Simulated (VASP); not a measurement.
# Y (Fm-3m) in VASP: a series of runs

Y is run at these levels: r2SCAN; tasks: single point.

Everything below comes from runs of VASP 6.6.1. Logs are shortened: lines on timing, memory, paths and dates and some standing lists are left out, and cuts for length are marked.

**1. The cell of the first run**

It takes space group Fm-3m (No. 225, cubic). Conventional cell: a = 5.233 Å, b = 5.233 Å, c = 5.233 Å, α = 90.00°, β = 90.00°, γ = 90.00°. Y (site symmetry m-3m) has 12 Y at 3.70 Å within 4.9 Å.

This isn't the form of Y at room conditions, which is hcp.

**2. Single point, r2SCAN, collinear spin (35.83 Å³/atom)**

The input, POSCAR:

```
Y
1.0
    0.0000000000      2.6166839014      2.6166839014
    2.6166839014      0.0000000000      2.6166839014
    2.6166839014      2.6166839014      0.0000000000
Y
1
Direct
    0.0000000000      0.0000000000      0.0000000000
```

The input, INCAR.step1:

```
SYSTEM = Y
PREC     = Accurate       ! precision mode
ENCUT    = 520            ! plane-wave cutoff, eV
ISMEAR   = -1             ! smearing method
SIGMA    = 0.05           ! smearing width, eV
LREAL    = .False.        ! projectors in reciprocal space
LASPH    = .True.         ! aspherical terms in the spheres
NELM     = 150            ! most SCF steps
ISPIN    = 2              ! spin polarisation
MAGMOM   = 1              ! initial moments
LMAXMIX  = 4              ! l up to which the mixer works
NBANDS   = 16             ! bands
GGA      = PE             ! functional
ALGO     = Normal         ! electronic algorithm
EDIFF    = 1E-4           ! SCF threshold, eV
LWAVE    = .True.         ! write WAVECAR
LCHARG   = .False.        ! write CHGCAR
```

The input, INCAR.step2:

```
SYSTEM = Y
PREC     = Accurate       ! precision mode
ENCUT    = 520            ! plane-wave cutoff, eV
EDIFF    = 1E-6           ! SCF threshold, eV
ISMEAR   = -1             ! smearing method
SIGMA    = 0.05           ! smearing width, eV
LREAL    = .False.        ! projectors in reciprocal space
LASPH    = .True.         ! aspherical terms in the spheres
NELM     = 150            ! most SCF steps
ALGO     = Normal         ! electronic algorithm
ISIF     = 2              ! what is computed and relaxed
LWAVE    = .False.        ! write WAVECAR
LCHARG   = .False.        ! write CHGCAR
ISPIN    = 2              ! spin polarisation
MAGMOM   = 1              ! initial moments
LORBIT   = 11             ! projections on sites
LMAXMIX  = 4              ! l up to which the mixer works
METAGGA  = R2SCAN         ! meta-GGA
LMIXTAU  = .True.       
NBANDS   = 16             ! bands
ISTART   = 1
```

The input, KPOINTS:

```
regular mesh
0
Gamma
  17 17 17
  0 0 0
```

Potentials or basis: VASP PAW PBE potentials, release 64 (Y_sv).

Run with:

```console
$ cat potpaw_PBE.64/Y_sv/POTCAR > POTCAR
$ cp INCAR.step1 INCAR
$ mpirun -np 1 vasp_std > vasp.out
$ cp INCAR.step2 INCAR
$ mpirun -np 1 vasp_std > vasp.out
```

OUTCAR:

```text
SYSTEM = Y
   PREC = Accurate
   ENCUT = 520
   EDIFF = 1E-6
   ISMEAR = -1
   LREAL = .False.
   LASPH = .True.
   NELM = 150
   ISIF = 2
   ISPIN = 2
   LORBIT = 11
   METAGGA = R2SCAN
   ISTART = 1

 ion  position               nearest neighbor table
   1  0.000  0.000  0.000-

  LATTYP: Found a face centered cubic cell.
 ALAT       =     5.2333678028

  Lattice vectors:

 A1 = (   0.0000000000,   2.6166839014,   2.6166839014)
 A2 = (   2.6166839014,   0.0000000000,   2.6166839014)
 A3 = (   2.6166839014,   2.6166839014,   0.0000000000)

Analysis of symmetry for initial positions (statically):
=====================================================================
 Subroutine PRICEL returns:
 Original cell was already a primitive cell.

 Routine SETGRP: Setting up the symmetry group for a
 face centered cubic supercell.

 Subroutine GETGRP returns: Found 48 space group operations
 (whereof 48 operations were pure point group operations)
 out of a pool of 48 trial point group operations.

The static configuration has the point symmetry O_h .

Analysis of symmetry for dynamics (positions and initial velocities):
=====================================================================
 Subroutine PRICEL returns:
 Original cell was already a primitive cell.

 Routine SETGRP: Setting up the symmetry group for a
 face centered cubic supercell.

 Subroutine GETGRP returns: Found 48 space group operations
 (whereof 48 operations were pure point group operations)
 out of a pool of 48 trial point group operations.

The dynamic configuration has the point symmetry O_h .

Analysis of structural, dynamic, and magnetic symmetry:
=====================================================================
 Subroutine PRICEL returns:
 Original cell was already a primitive cell.

 Routine SETGRP: Setting up the symmetry group for a
 face centered cubic supercell.

 Subroutine GETGRP returns: Found 48 space group operations
 (whereof 48 operations were pure point group operations)
 out of a pool of 48 trial point group operations.

The overall configuration has the point symmetry O_h .

 Subroutine INISYM returns: Found 48 space group operations
 (whereof 48 operations are pure point group operations),
 and found     1 'primitive' translations

----------------------------------------------------------------------------------------

                                     Primitive cell

  volume of cell :      35.8331

  direct lattice vectors                    reciprocal lattice vectors
     0.000000000  2.616683901  2.616683901    -0.191081544  0.191081544  0.191081544
     2.616683901  0.000000000  2.616683901     0.191081544 -0.191081544  0.191081544
     2.616683901  2.616683901  0.000000000     0.191081544  0.191081544 -0.191081544

  length of vectors
     3.700549862  3.700549862  3.700549862     0.330962943  0.330962943  0.330962943

  position of ions in fractional coordinates (direct lattice)
     0.000000000  0.000000000  0.000000000

  ion indices of the primitive-cell ions
   primitive index   ion index
                 1           1

----------------------------------------------------------------------------------------

 KPOINTS: regular mesh

Automatic generation of k-mesh.
 Grid dimensions read from file:
 generate k-points for:   17   17   17

 Generating k-lattice:

  Cartesian coordinates                     Fractional coordinates (reciprocal lattice)
    -0.011240091  0.011240091  0.011240091     0.058823529  0.000000000  0.000000000
     0.011240091 -0.011240091  0.011240091     0.000000000  0.058823529  0.000000000
     0.011240091  0.011240091 -0.011240091     0.000000000  0.000000000  0.058823529

  Length of vectors
     0.019468408  0.019468408  0.019468408

  Shift w.r.t. Gamma in fractional coordinates (k-lattice)
     0.000000000  0.000000000  0.000000000

 Subroutine IBZKPT returns following result:
 ===========================================

 Found    165 irreducible k-points:

 Following reciprocal coordinates:
            Coordinates               Weight
  0.000000  0.000000  0.000000      1.000000
  0.058824  0.000000  0.000000      8.000000
  0.117647  0.000000  0.000000      8.000000
  0.176471  0.000000  0.000000      8.000000
  0.235294  0.000000  0.000000      8.000000
  0.294118  0.000000  0.000000      8.000000
[... 16 lines left out ...]
 -0.176471  0.058824  0.000000     24.000000
 -0.117647  0.058824  0.000000     24.000000
 [... further k-points ...]
   k-points           NKPTS =    165   k-points in BZ     NKDIM =    165   number of bands    NBANDS=     16
   number of dos      NEDOS =    301   number of ions     NIONS =      1
   total plane-waves  NPLWV =  21952
   dimension x,y,z NGX =    28 NGY =   28 NGZ =   28
   dimension x,y,z NGXF=    56 NGYF=   56 NGZF=   56
   ions per type =               1
   NGX,Y,Z   is equivalent  to a cutoff of  12.58, 12.58, 12.58 a.u.
   NGXF,Y,Z  is equivalent  to a cutoff of  25.16, 25.16, 25.16 a.u.
 SYSTEM =  Y
   PREC   = accura    normal or accurate (medium, high low for compatibility)
   ISTART =      1    job   : 0-new  1-cont  2-samecut
   ICHARG =      0    charge: 1-file 2-atom 10-const
   ISPIN  =      2    spin polarized calculation?
   LNONCOLLINEAR =      F non collinear calculations
   LSORBIT =      F    spin-orbit coupling
   LASPH  =      T    aspherical Exc in radial PAW
   ENCUT  =  520.0 eV  38.22 Ry    6.18 a.u.   6.88  6.88  6.88*2*pi/ulx,y,z
   NELM   =    150;   NELMIN=  2; NELMDL=  0     # of ELM steps
   EDIFF  = 0.1E-05   stopping-criterion for ELM
   LREAL  =      F    real-space projection
   EDIFFG = 0.1E-04   stopping-criterion for IOM
   NSW    =      0    number of steps for IOM
   IBRION =     -1    ionic relax: 0-MD 1-quasi-New 2-CG
   NFREE  =      0    steps in history (QN), initial steepest desc. (CG)
   ISIF   =      2    stress and relaxation
   ISYM   =      2    0-nonsym 1-usesym 2-fastsym
   POTIM  = 0.5000    time-step for ionic-motion
   TEBEG  =    0.0;   TEEND  =   0.0 temperature during run
   PSTRESS=    0.0 pullay stress
   NELECT =      11.0000    total number of electrons
   NUPDOWN=      -1.0000    fix difference up-down
   EMIN   =  10.00;   EMAX   =-10.00  energy-range for DOS
   EFERMI =   0.00;   METHOD = LEGACY
   ISMEAR =    -1;   SIGMA  =   0.05  broadening in eV -4-tet -1-fermi 0-gaus
   EFERMI_NEDOS =   21; number of points for ismear=-14 and -15
   IALGO  =     38    algorithm
   IMIX   =      4    mixing-type and parameters
     AMIX     =   0.40;   BMIX     =  1.00
     AMIX_MAG =   1.60;   BMIX_MAG =  1.00
  volume/ion in A,a.u.               =      35.83       241.81
  Fermi-wavevector in a.u.,A,eV,Ry     =   1.104361  2.086940 16.593851  1.219614
  Thomas-Fermi vector in A             =   2.240833
   LORBIT       =     11    0 simple, 1 ext, 2 COOP (PROOUT), +10 PAW based schemes
   METAGGA = R2SCAN    functional components
   LHFCALC =     F    Hartree Fock is set to
   AEXX    =    0.0000 exact exchange contribution
   IVDW    =     0    specifies the selected vdW correction
   LEPSILON=     F    determine dielectric tensor
   LRPA    =     F    only Hartree local field effects (RPA)
 spin polarized calculation
  energy-cutoff  :      520.00
  volume of cell :       35.83
 maximum number of plane-waves:       978
   NGX = 13   NGY = 13   NGZ = 13

 number of electron      11.0000000 magnetization       0.0015970

 Free energy of the ion-electron system (eV)
  ---------------------------------------------------
  ext. energy  EPLUGINS =         0.00000000
  ---------------------------------------------------
  free energy    TOTEN  =       -20.20862268 eV

  energy without entropy =      -20.19286939  energy(sigma->0) =      -20.20074603

 E-fermi :   2.6710     XC(G=0):  -9.7239

 val. band max:        2.6414793073   @ k =  -0.4118   0.3529   0.1765
 cond. band min:       2.6888350163   @ k =  -0.4706   0.3529   0.1765
 fundamental gap:      0.0473557090
 Fermi energy:         2.6710250791

 spin component 1

 k-point     1 :       0.0000    0.0000    0.0000
  band No.  band energies     occupation
      1     -41.7713      1.00000
      2     -20.8584      1.00000
      3     -20.8584      1.00000
      4     -20.8584      1.00000
      5      -2.1765      1.00000
      6       4.6102      0.00000
[... 8 lines left out ...]
     15      17.8491      0.00000
     16      23.1226      0.00000

 k-point     2 :       0.0588    0.0000    0.0000
  band No.  band energies     occupation
      1     -41.7697      1.00000
      2     -20.8736      1.00000
      3     -20.8604      1.00000
      4     -20.8603      1.00000
      5      -2.0953      1.00000
      6       4.5095      0.00000
[... 8 lines left out ...]
     15      18.3785      0.00000
     16      22.0407      0.00000
[... 387 lines left out ...]
      5      -1.2615      1.00000
      6       3.7354      0.00000
[... 8 lines left out ...]
     15      17.6435      0.00000
     16      19.7770      0.00000

 k-point    24 :      -0.1176    0.0588    0.0000
  band No.  band energies     occupation
      1     -41.7619      1.00000
      2     -20.9429      1.00000
      3     -20.8800      1.00000
      4     -20.8655      1.00000
      5      -1.6769      1.00000
      6       4.0714      0.00000
[... 8 lines left out ...]
     15      18.8898      0.00000
     16      20.6534      0.00000

 [... further k-points ...]

 spin component 2

 k-point     1 :       0.0000    0.0000    0.0000
  band No.  band energies     occupation
      1     -41.7709      1.00000
      2     -20.8580      1.00000
      3     -20.8580      1.00000
      4     -20.8580      1.00000
      5      -2.1747      1.00000
      6       4.6114      0.00000
[... 8 lines left out ...]
     15      17.8503      0.00000
     16      23.1239      0.00000

 k-point     2 :       0.0588    0.0000    0.0000
  band No.  band energies     occupation
      1     -41.7693      1.00000
      2     -20.8732      1.00000
      3     -20.8599      1.00000
      4     -20.8599      1.00000
      5      -2.0935      1.00000
      6       4.5108      0.00000
[... 8 lines left out ...]
     15      18.3796      0.00000
     16      22.0418      0.00000
[... 387 lines left out ...]
      5      -1.2597      1.00000
      6       3.7370      0.00000
[... 8 lines left out ...]
     15      17.6448      0.00000
     16      19.7782      0.00000

 k-point    24 :      -0.1176    0.0588    0.0000
  band No.  band energies     occupation
      1     -41.7615      1.00000
      2     -20.9424      1.00000
      3     -20.8795      1.00000
      4     -20.8651      1.00000
      5      -1.6751      1.00000
      6       4.0728      0.00000
[... 8 lines left out ...]
     15      18.8909      0.00000
     16      20.6546      0.00000

 [... further k-points ...]

------------------------ aborting loop because EDIFF is reached ----------------------------------------

  FORCE on cell =-STRESS in cart. coord.  units (eV):
  Direction    XX          YY          ZZ          XY          YZ          ZX
  --------------------------------------------------------------------------------------
  -------------------------------------------------------------------------------------
  Total       -0.5452299     -0.5452299     -0.5452299     -0.0000000      0.0000000      0.0000000
  in kB      -24.3784717    -24.3784717    -24.3784717     -0.0000000      0.0000000      0.0000000
  external PRESSURE =     -24.3784717 kB  Pullay stress =       0.0000000 kB

 VOLUME and BASIS-vectors are now :
 -----------------------------------------------------------------------------
  energy-cutoff  :      520.00
  volume of cell :       35.83
      direct lattice vectors                 reciprocal lattice vectors
     0.000000000  2.616683901  2.616683901    -0.191081544  0.191081544  0.191081544
     2.616683901  0.000000000  2.616683901     0.191081544 -0.191081544  0.191081544
     2.616683901  2.616683901  0.000000000     0.191081544  0.191081544 -0.191081544

 POSITION                                       TOTAL-FORCE (eV/Angst)
 -----------------------------------------------------------------------------------
      0.00000      0.00000      0.00000         0.000000      0.000000     -0.000000
 -----------------------------------------------------------------------------------
    total drift:                               -0.000000     -0.000000     -0.000000

  FREE ENERGIE OF THE ION-ELECTRON SYSTEM (eV)
  ---------------------------------------------------
  free  energy   TOTEN  =       -20.2086226813 eV

  energy  without entropy=      -20.1928693872  energy(sigma->0) =      -20.20074603

 total charge

# of ion       s       p       d       f       tot
--------------------------------------------------
    1        2.256   6.229   0.816   0.005   9.305

 magnetization (x)

# of ion       s       p       d       f       tot
--------------------------------------------------
    1        0.000   0.000   0.001   0.000   0.001
```

Wall time 20 min (1 thread of Intel Xeon 8259CL, shared host); peak memory 0.31 GiB.

Results:

* Free energy: -20.2086 eV
* Pressure: -2.4 GPa
* Net moment: 0.00 μB per cell
* Valence electrons inside the program's atomic spheres: Y 9.30

Levels at points of the mesh, in eV from the Fermi level:
Spin up:
```
           k point  band 1  band 2  band 3  band 4  band 5  band 6  band 7  band 8  band 9  band 10
(0.00, 0.00, 0.00)  -44.44  -23.53  -23.53  -23.53   -4.85    1.94    1.94    1.94    3.85     3.85
```
Spin down:
```csv
k point,band 1,band 2,band 3,band 4,band 5,band 6,band 7,band 8,band 9,band 10
"(0.00, 0.00, 0.00)",-44.44,-23.53,-23.53,-23.53,-4.85,1.94,1.94,1.94,3.85,3.85
```

Caveat: the PAW data sets were made with another functional, which shifts forces and pressure a little.

(Continued in part 2 of 2.)
